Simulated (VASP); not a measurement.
Wanted: the native input for a VASP 6.6.1 run.

```
Task                   : single point
Functional             : PBE
Potentials or basis    : VASP PAW PBE potentials, release 64 (Mn_pv)
Cutoff                 : 520 eV
k mesh                 : 20 × 20 × 10
Occupations            : gaussian, width 0.05 eV
Spin                   : no spin polarisation
Dipole correction      : no
Further INCAR settings : ALGO = Fast; EDIFF = 1e-07; NBANDS = 20
```

The structure of Mn lies in POSCAR:

```
Mn
1.0
    2.4814288107      0.0000000000      0.0000000000
   -1.2407144054      2.1489803878      0.0000000000
    0.0000000000      0.0000000000      4.0135258042
Mn
2
Direct
    0.3333333333      0.6666666667      0.7500000000
    0.6666666667      0.3333333333      0.2500000000
```

This isn't the form of Mn at room conditions, which is a 58-atom cubic cell.

These files were run (other wordings do the same):

INCAR

```
SYSTEM = Mn
PREC = Accurate ; ENCUT = 520
EDIFF = 1E-7 ; ISMEAR = 0
SIGMA = 0.05 ; LREAL = .FALSE.
LASPH = .TRUE. ; NELM = 60
ALGO = Fast ; ISIF = 2
LWAVE = .FALSE. ; LCHARG = .FALSE.
GGA = PE ; NBANDS = 20
```

KPOINTS

```
regular mesh
0
G
  20 20 10
  0 0 0
```

Potentials or basis: VASP PAW PBE potentials, release 64 (Mn_pv).

Launch:

```sh
$ cat potpaw_PBE.64/Mn_pv/POTCAR > POTCAR
$ mpirun -np 1 vasp_std > vasp.out
```

It gave:

| Item | Value |
| --- | --- |
| Pressure | -0.1 GPa |
| Band gap on the k mesh | zero (bands 13 and 14 overlap by 2.17 eV) |

Caveat: the run has no spin polarisation.

Wall time 2.7 min on 1 thread of Intel Xeon 8259CL, on a shared host, peak memory 0.2 GiB.
